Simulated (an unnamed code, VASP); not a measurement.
Ga2O3 in VASP and in the unnamed code

```
CELL_PARAMETERS angstrom
2.54210 1.46768 4.41764
-2.54210 1.46768 4.41764
0.00000 -2.93537 4.41764
ATOMIC_POSITIONS crystal
Ga 0.85665 0.85665 0.85665
Ga 0.35665 0.35665 0.35665
Ga 0.14335 0.14335 0.14335
Ga 0.64335 0.64335 0.64335
O 0.44680 0.05320 0.75000
O 0.05320 0.75000 0.44680
O 0.55320 0.94680 0.25000
O 0.25000 0.55320 0.94680
O 0.94680 0.25000 0.55320
O 0.75000 0.44680 0.05320
```

Change from the starting cell: epitaxial_xy strain +2.0%.

Alike in both runs: task single point; functional PBE; k mesh 6 × 6 × 6; occupations fermi-dirac, width 0.02 eV; no spin polarisation.

|  | VASP | unnamed code |
| --- | --- | --- |
| version | VASP 6.6.1 | unnamed code |
| potentials or method | VASP PAW PBE potentials, release 64 (Ga_d, O) | plane waves, PAW |
| plane-wave cutoff (eV) | 520 | 420 |
| valence electrons in the cell | 88 | 88 |

VASP gave:

| Quantity | Value |
| --- | --- |
| gap on the k mesh at the Fermi level (eV) | 2.49 |
| pressure (GPa) | 3.9 |
| traceless stress, the component that is largest in VASP (GPa) | 4.89 |
| rms of the force components (eV/Å) | 0.031 |

Task: Which values does the unnamed code return?

Result: gap on the k mesh at the Fermi level (eV): 2.49; pressure (GPa): 3.0; traceless stress, the component that is largest in VASP (GPa): 5.01; rms of the force components (eV/Å): 0.026.

Atom by atom the forces differ by 0.006 eV/Å (rms over components).

How long it took:

- unnamed code: 4.3 s of wall time on 2 threads of an AMD EPYC 7R13 (Zen 3), started by `dft run input.yaml --threads 2 --pin off --max-ram 29491MiB --backend cpu --events-out ev --progress --plain --runs-dir out`.

Each time is that of a single run on a shared host, so it is rough. A run may also have computed things that aren't shown. The unnamed code was a development build.
